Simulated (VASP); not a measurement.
**ZnAu: single point with LDA**

The system is ZnAu.

```
Au Zn
1.0
     3.09542    0.00000    0.00000
     0.00000    3.09542    0.00000
     0.00000    0.00000    3.09542
Au Zn
1 1
Direct
  0.00000 0.00000 0.00000
  0.50000 0.50000 0.50000
```

```
Program                : VASP 6.6.1
Task                   : single point
Functional             : LDA
Potentials or basis    : VASP PAW LDA potentials, release 64 (Au, Zn)
Cutoff                 : 520 eV
k mesh                 : 10 × 10 × 10
Occupations            : fermi-dirac, width 0.1 eV
Spin                   : no spin polarisation
Dipole correction      : no
Further INCAR settings : ALGO = Normal; EDIFF = 1e-06; NBANDS = 18
```

```
Pressure               : 0.7 GPa
Band gap on the k mesh : zero (an odd number of electrons rules out a gap without spin polarisation)
```

Levels at points of the mesh, in eV from the Fermi level:
| k point | band 9 | band 10 | band 11 | band 12 | band 13 | band 14 |
| --- | --- | --- | --- | --- | --- | --- |
| (0.00, 0.00, 0.00) | -3.86 | -3.86 | -3.86 | 4.96 | 4.96 | 4.96 |
| (0.50, 0.00, 0.00) | -5.18 | -5.18 | -4.05 | -2.42 | 10.55 | 11.41 |
| (0.50, 0.50, 0.00) | -4.22 | -3.23 | -2.23 | -2.23 | 0.98 | 2.71 |
| (0.50, 0.50, 0.50) | -3.18 | -3.18 | 1.36 | 3.79 | 3.79 | 3.79 |

Run time: 12 s on 1 thread of Intel Xeon 8481C, on a shared host, peak memory 0.15 GiB.

Caveat: spin-orbit coupling is left out, which moves the levels of the heavy elements.
